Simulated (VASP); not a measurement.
# TeWS in VASP: settings compared

Aim: see how the results for TeWS move with the level of theory and the settings. Levels: PBEsol, r2SCAN, PBE. Tasks: single point.

Everything below comes from runs of VASP 6.6.1. Logs are shortened: lines on timing, memory, paths and dates and some standing lists are left out, and cuts for length are marked.

### Step 1. The cell of the first run

The cell holds a slab with vacuum, 3 atoms: a = 3.345 Å, b = 3.345 Å, c = 30.748 Å, α = 90.00°, β = 90.00°, γ = 120.00°.

### Step 2. Single point, PBEsol

INCAR reads:

```
  PREC = Accurate
  ENCUT = 400
  EDIFF = 1E-6
  ISMEAR = 0
  SIGMA = 0.01
  LREAL = F
  LASPH = T
  NELM = 120
  ALGO = Normal
  ISIF = 2
  LWAVE = F
  LCHARG = F
  LDIPOL = T
  IDIPOL = 3
  DIPOL = 0.5 0.5 0.293
  GGA = PS
  NBANDS = 20
  GGA_COMPAT = F
  NELMDL = -8
```

KPOINTS reads:

```
regular mesh
0
Gamma
  6 6 1
```

POSCAR reads:

```
TeWS
1.0
    3.3448306309      0.0000000000      0.0000000000
   -1.6724153155      2.8967082977      0.0000000000
    0.0000000000      0.0000000000     30.7478601040
W S Te
1 1 1
Direct
    0.0000000000      0.0000000000      0.2984740214
    0.3333333333      0.6666666667      0.3453154305
    0.6666666667      0.3333333333      0.2343204364
```

Potentials or basis: VASP PAW PBE potentials, release 64 (W_sv, S, Te).

Started as:

```console
$ cat potpaw_PBE.64/W_sv/POTCAR potpaw_PBE.64/S/POTCAR potpaw_PBE.64/Te/POTCAR > POTCAR
$ mpirun -np 1 vasp_std > vasp.out
```

OUTCAR:

```text
PREC = Accurate
   ENCUT = 400
   EDIFF = 1E-6
   ISMEAR = 0
   LREAL = F
   LASPH = T
   NELM = 120
   ISIF = 2
   GGA = PS
   NELMDL = -8

 ion  position               nearest neighbor table
   1  0.000  0.000  0.298-   2 2.41   2 2.41   2 2.41   3 2.76   3 2.76   3 2.76
   2  0.333  0.667  0.345-   1 2.41   1 2.41   1 2.41
   3  0.667  0.333  0.234-   1 2.76   1 2.76   1 2.76

  LATTYP: Found a hexagonal cell.
 ALAT       =     3.3448306309
 C/A-ratio  =     9.1926508386

  Lattice vectors:

 A1 = (   3.3448306309,   0.0000000000,   0.0000000000)
 A2 = (  -1.6724153155,   2.8967082977,   0.0000000000)
 A3 = (   0.0000000000,   0.0000000000,  30.7478601040)

Analysis of symmetry for initial positions (statically):
=====================================================================
 Subroutine PRICEL returns:
 Original cell was already a primitive cell.

 Routine SETGRP: Setting up the symmetry group for a
 hexagonal supercell.

 Subroutine GETGRP returns: Found  6 space group operations
 (whereof  6 operations were pure point group operations)
 out of a pool of 24 trial point group operations.

The static configuration has the point symmetry C_3v.

Analysis of symmetry for dynamics (positions and initial velocities):
=====================================================================
 Subroutine PRICEL returns:
 Original cell was already a primitive cell.

 Routine SETGRP: Setting up the symmetry group for a
 hexagonal supercell.

 Subroutine GETGRP returns: Found  6 space group operations
 (whereof  6 operations were pure point group operations)
 out of a pool of 24 trial point group operations.

The dynamic configuration has the point symmetry C_3v.

 Subroutine INISYM returns: Found  6 space group operations
 (whereof  6 operations are pure point group operations),
 and found     1 'primitive' translations

----------------------------------------------------------------------------------------

                                     Primitive cell

  volume of cell :     297.9160

  direct lattice vectors                    reciprocal lattice vectors
     3.344830631  0.000000000  0.000000000     0.298968800  0.172609717  0.000000000
    -1.672415316  2.896708298  0.000000000     0.000000000  0.345219434  0.000000000
     0.000000000  0.000000000 30.747860104     0.000000000  0.000000000  0.032522588

  length of vectors
     3.344830631  3.344830631 30.747860104     0.345219434  0.345219434  0.032522588

  position of ions in fractional coordinates (direct lattice)
     0.000000000  0.000000000  0.298474021
     0.333333333  0.666666667  0.345315431
     0.666666667  0.333333333  0.234320436

  ion indices of the primitive-cell ions
   primitive index   ion index
                 1           1
                 2           2
                 3           3

----------------------------------------------------------------------------------------

 KPOINTS: regular mesh

Automatic generation of k-mesh.
 Grid dimensions read from file:
 generate k-points for:    6    6    1

 Generating k-lattice:

  Cartesian coordinates                     Fractional coordinates (reciprocal lattice)
     0.049828133  0.028768286  0.000000000     0.166666667  0.000000000  0.000000000
     0.000000000  0.057536572  0.000000000     0.000000000  0.166666667  0.000000000
     0.000000000  0.000000000  0.032522588     0.000000000  0.000000000  1.000000000

  Length of vectors
     0.057536572  0.057536572  0.032522588

  Shift w.r.t. Gamma in fractional coordinates (k-lattice)
     0.000000000  0.000000000  0.000000000

 Subroutine IBZKPT returns following result:
 ===========================================

 Found      7 irreducible k-points:

 Following reciprocal coordinates:
            Coordinates               Weight
  0.000000  0.000000  0.000000      1.000000
  0.166667 -0.000000  0.000000      6.000000
  0.333333  0.000000  0.000000      6.000000
  0.500000  0.000000  0.000000      3.000000
  0.166667  0.166667  0.000000      6.000000
  0.333333  0.166667  0.000000     12.000000
  0.333333  0.333333  0.000000      2.000000
   k-points           NKPTS =      7   k-points in BZ     NKDIM =      7   number of bands    NBANDS=     20
   number of dos      NEDOS =    301   number of ions     NIONS =      3
   total plane-waves  NPLWV = 120960
   dimension x,y,z NGX =    24 NGY =   24 NGZ =  210
   dimension x,y,z NGXF=    48 NGYF=   48 NGZF=  420
   ions per type =               1   1   1
   NGX,Y,Z   is equivalent  to a cutoff of  11.93, 11.93, 11.35 a.u.
   NGXF,Y,Z  is equivalent  to a cutoff of  23.86, 23.86, 22.71 a.u.
 SYSTEM =  unknown system
   PREC   = accura    normal or accurate (medium, high low for compatibility)
   ISTART =      0    job   : 0-new  1-cont  2-samecut
   ICHARG =      2    charge: 1-file 2-atom 10-const
   ISPIN  =      1    spin polarized calculation?
   LNONCOLLINEAR =      F non collinear calculations
   LSORBIT =      F    spin-orbit coupling
   LASPH  =      T    aspherical Exc in radial PAW
   ENCUT  =  400.0 eV  29.40 Ry    5.42 a.u.   5.45  5.45 50.14*2*pi/ulx,y,z
   NELM   =    120;   NELMIN=  2; NELMDL= -8     # of ELM steps
   EDIFF  = 0.1E-05   stopping-criterion for ELM
   LREAL  =      F    real-space projection
   EDIFFG = 0.1E-04   stopping-criterion for IOM
   NSW    =      0    number of steps for IOM
   IBRION =     -1    ionic relax: 0-MD 1-quasi-New 2-CG
   NFREE  =      0    steps in history (QN), initial steepest desc. (CG)
   ISIF   =      2    stress and relaxation
   ISYM   =      2    0-nonsym 1-usesym 2-fastsym
   POTIM  = 0.5000    time-step for ionic-motion
   TEBEG  =    0.0;   TEEND  =   0.0 temperature during run
   PSTRESS=    0.0 pullay stress
   NELECT =      26.0000    total number of electrons
   NUPDOWN=      -1.0000    fix difference up-down
   EMIN   =  10.00;   EMAX   =-10.00  energy-range for DOS
   EFERMI =   0.00;   METHOD = LEGACY
   ISMEAR =     0;   SIGMA  =   0.01  broadening in eV -4-tet -1-fermi 0-gaus
   EFERMI_NEDOS =   21; number of points for ismear=-14 and -15
   IALGO  =     38    algorithm
   IMIX   =      4    mixing-type and parameters
     AMIX     =   0.40;   BMIX     =  1.00
     AMIX_MAG =   1.60;   BMIX_MAG =  1.00
  volume/ion in A,a.u.               =      99.31       670.15
  Fermi-wavevector in a.u.,A,eV,Ry     =   0.726164  1.372251  7.174544  0.527314
  Thomas-Fermi vector in A             =   1.817068
   LORBIT       =      0    0 simple, 1 ext, 2 COOP (PROOUT), +10 PAW based schemes
   GGA     = PS    functional components
   LHFCALC =     F    Hartree Fock is set to
   AEXX    =    0.0000 exact exchange contribution
   IVDW    =     0    specifies the selected vdW correction
   LEPSILON=     F    determine dielectric tensor
   LRPA    =     F    only Hartree local field effects (RPA)
 non-spin polarized calculation
 Gauss-broadening in eV      SIGMA  =   0.01
  energy-cutoff  :      400.00
  volume of cell :      297.92
 maximum number of plane-waves:      5537
 NGX is ok and might be reduce to    24
   NGX = 11   NGY = 11   NGZ =101

 number of electron      25.9999996 magnetization

 dipolmoment           0.000000      0.000000      0.058086 electrons x Angstroem

 Free energy of the ion-electron system (eV)
  ---------------------------------------------------
  ext. energy  EPLUGINS =         0.00000000
  ---------------------------------------------------
  free energy    TOTEN  =       -22.37125654 eV

  energy without entropy =      -22.37125654  energy(sigma->0) =      -22.37125654

 E-fermi :  -1.6384     XC(G=0):  -2.6910

 val. band max:       -1.7381455982   @ k =   0.3333   0.3333   0.0000
 cond. band min:      -1.4028516592   @ k =   0.1667   0.1667   0.0000
 fundamental gap:      0.3352939389
 Fermi energy:        -1.6384145322

 k-point     1 :       0.0000    0.0000    0.0000
  band No.  band energies     occupation
      1     -76.3951      2.00000
      2     -40.5682      2.00000
      3     -40.5649      2.00000
      4     -40.5649      2.00000
      5     -16.5163      2.00000
      6     -15.2102      2.00000
      7      -8.4662      2.00000
      8      -5.6196      2.00000
      9      -5.6196      2.00000
     10      -5.3836      2.00000
     11      -2.4632      2.00000
     12      -2.4632      2.00000
     13      -2.2549      2.00000
     14      -0.8722      0.00000
     15      -0.8722      0.00000
     16       1.3666      0.00000
     17       2.1445      0.00000
     18       2.1445      0.00000
     19       2.2976      0.00000
     20       2.7708      0.00000

 k-point     2 :       0.1667   -0.0000    0.0000
  band No.  band energies     occupation
      1     -76.3930      2.00000
      2     -40.6148      2.00000
      3     -40.5767      2.00000
      4     -40.5590      2.00000
      5     -16.1264      2.00000
      6     -14.9459      2.00000
      7      -7.9846      2.00000
      8      -6.6413      2.00000
      9      -5.5009      2.00000
     10      -4.7620      2.00000
     11      -3.9972      2.00000
     12      -2.9505      2.00000
     13      -2.5286      2.00000
     14      -1.0783      0.00000
     15      -0.4790      0.00000
     16       0.8364      0.00000
     17       1.7652      0.00000
     18       1.9723      0.00000
     19       2.8187      0.00000
     20       3.3710      0.00000

 k-point     3 :       0.3333    0.0000    0.0000
  band No.  band energies     occupation
      1     -76.3890      2.00000
      2     -40.7128      2.00000
      3     -40.6003      2.00000
      4     -40.5410      2.00000
      5     -15.3613      2.00000
      6     -14.0683      2.00000
      7      -7.8075      2.00000
      8      -6.9591      2.00000
      9      -6.5153      2.00000
     10      -5.5763      2.00000
     11      -4.8246      2.00000
     12      -3.3284      2.00000
     13      -3.0003      2.00000
     14      -1.0323      0.00000
     15      -0.4929      0.00000
     16       1.4735      0.00000
     17       1.7826      0.00000
     18       2.8310      0.00000
     19       3.5402      0.00000
     20       3.9127      0.00000

 k-point     4 :       0.5000    0.0000    0.0000
  band No.  band energies     occupation
      1     -76.3870      2.00000
      2     -40.7611      2.00000
      3     -40.6120      2.00000
      4     -40.5319      2.00000
      5     -15.0360      2.00000
      6     -13.1586      2.00000
      7      -9.0504      2.00000
      8      -7.4237      2.00000
      9      -6.3356      2.00000
     10      -5.7279      2.00000
     11      -4.9152      2.00000
     12      -3.4881      2.00000
     13      -2.8702      2.00000
     14      -0.3504      0.00000
     15      -0.2437      0.00000
     16       0.9416      0.00000
     17       1.7992      0.00000
     18       2.6877      0.00000
     19       3.1333      0.00000
     20       4.4137      0.00000

 k-point     5 :       0.1667    0.1667    0.0000
  band No.  band energies     occupation
      1     -76.3900      2.00000
      2     -40.6792      2.00000
      3     -40.6039      2.00000
      4     -40.5455      2.00000
      5     -15.5384      2.00000
      6     -14.3738      2.00000
      7      -7.3513      2.00000
      8      -7.0102      2.00000
      9      -6.1965      2.00000
     10      -5.4392      2.00000
     11      -4.5806      2.00000
     12      -4.0519      2.00000
     13      -2.4995      2.00000
     14      -1.4029      0.00000
     15      -0.4089      0.00000
     16       0.6235      0.00000
     17       1.6027      0.00000
     18       3.0350      0.00000
     19       3.8023      0.00000
     20       4.2364      0.00000

 k-point     6 :       0.3333    0.1667    0.0000
  band No.  band energies     occupation
      1     -76.3870      2.00000
      2     -40.7363      2.00000
      3     -40.6374      2.00000
      4     -40.5320      2.00000
      5     -15.0153      2.00000
      6     -13.2884      2.00000
      7      -8.2667      2.00000
      8      -7.3360      2.00000
      9      -6.1921      2.00000
     10      -6.0672      2.00000
     11      -5.1136      2.00000
     12      -4.8078      2.00000
     13      -2.3531      2.00000
     14      -1.1743      0.00000
     15      -0.1090      0.00000
     16       0.7559      0.00000
     17       1.6638      0.00000
     18       3.1522      0.00000
     19       4.3496      0.00000
     20       4.8699      0.00000

 k-point     7 :       0.3333    0.3333    0.0000
  band No.  band energies     occupation
      1     -76.3859      2.00000
      2     -40.7066      2.00000
      3     -40.6976      2.00000
      4     -40.5275      2.00000
      5     -14.8391      2.00000
      6     -12.8005      2.00000
      7      -7.7233      2.00000
      8      -7.4389      2.00000
      9      -7.3555      2.00000
     10      -5.8951      2.00000
     11      -5.5881      2.00000
     12      -5.3494      2.00000
     13      -1.7381      2.00000
     14      -1.1643      0.00000
     15      -1.0881      0.00000
     16       1.4298      0.00000
     17       1.8869      0.00000
     18       2.2139      0.00000
     19       5.0923      0.00000
     20       5.2839      0.00000

------------------------ aborting loop because EDIFF is reached ----------------------------------------

 vacuum level on the upper side and lower side of the slab       (xc-potential included)         0.524        -0.540

  FORCE on cell =-STRESS in cart. coord.  units (eV):
  Direction    XX          YY          ZZ          XY          YZ          ZX
  --------------------------------------------------------------------------------------
  -------------------------------------------------------------------------------------
  Total       -1.4949608     -1.4949608      0.0098615      0.0000000      0.0000000     -0.0000000
  in kB       -8.0398248     -8.0398248      0.0530344      0.0000000      0.0000000     -0.0000000
  external PRESSURE =      -5.3422051 kB  Pullay stress =       0.0000000 kB

 VOLUME and BASIS-vectors are now :
 -----------------------------------------------------------------------------
  energy-cutoff  :      400.00
  volume of cell :      297.92
      direct lattice vectors                 reciprocal lattice vectors
     3.344830631  0.000000000  0.000000000     0.298968800  0.172609717  0.000000000
    -1.672415316  2.896708298  0.000000000     0.000000000  0.345219434  0.000000000
     0.000000000  0.000000000 30.747860104     0.000000000  0.000000000  0.032522588

 POSITION                                       TOTAL-FORCE (eV/Angst)
 -----------------------------------------------------------------------------------
      0.00000      0.00000      9.17744         0.000000     -0.000000      0.066868
     -0.00000      1.93114     10.61771        -0.000000     -0.000000     -0.030153
      1.67242      0.96557      7.20485         0.000000      0.000000     -0.036715
 -----------------------------------------------------------------------------------
    total drift:                               -0.000000     -0.000000     -0.000626

  FREE ENERGIE OF THE ION-ELECTRON SYSTEM (eV)
  ---------------------------------------------------
  free  energy   TOTEN  =       -22.3712565436 eV

  energy  without entropy=      -22.3712565436  energy(sigma->0) =      -22.37125654

 vacuum level on the upper side and lower side of the slab         3.237         2.152
```

Wall time 66 s (1 thread of Intel Xeon (Emerald Rapids), shared host); peak memory 0.35 GiB.

What came out:

| Property | Result |
| --- | --- |
| Free energy | -22.3713 eV |
| Largest force | 0.067 eV/Å |
| Band gap on the k mesh | 0.34 eV (least direct gap 0.57 eV) |

Forces in eV/Å, atoms in the order of the input:
```
W    0.000  0.000  0.067
S    0.000  0.000 -0.030
Te   0.000  0.000 -0.037
```

Levels at points of the mesh, in eV from the valence-band top:
| k point | band 10 | band 11 | band 12 | band 13 | band 14 | band 15 | band 16 | band 17 |
| --- | --- | --- | --- | --- | --- | --- | --- | --- |
| (0.00, 0.00, 0.00) | -3.65 | -0.73 | -0.73 | -0.52 | 0.87 | 0.87 | 3.10 | 3.88 |
| (0.50, 0.00, 0.00) | -3.99 | -3.18 | -1.75 | -1.13 | 1.39 | 1.49 | 2.68 | 3.54 |

Caveat: the PAW data sets were made with another functional, which shifts forces and pressure a little; spin-orbit coupling is left out, which moves the levels of the heavy elements.

(Continued in part 2 of 2.)
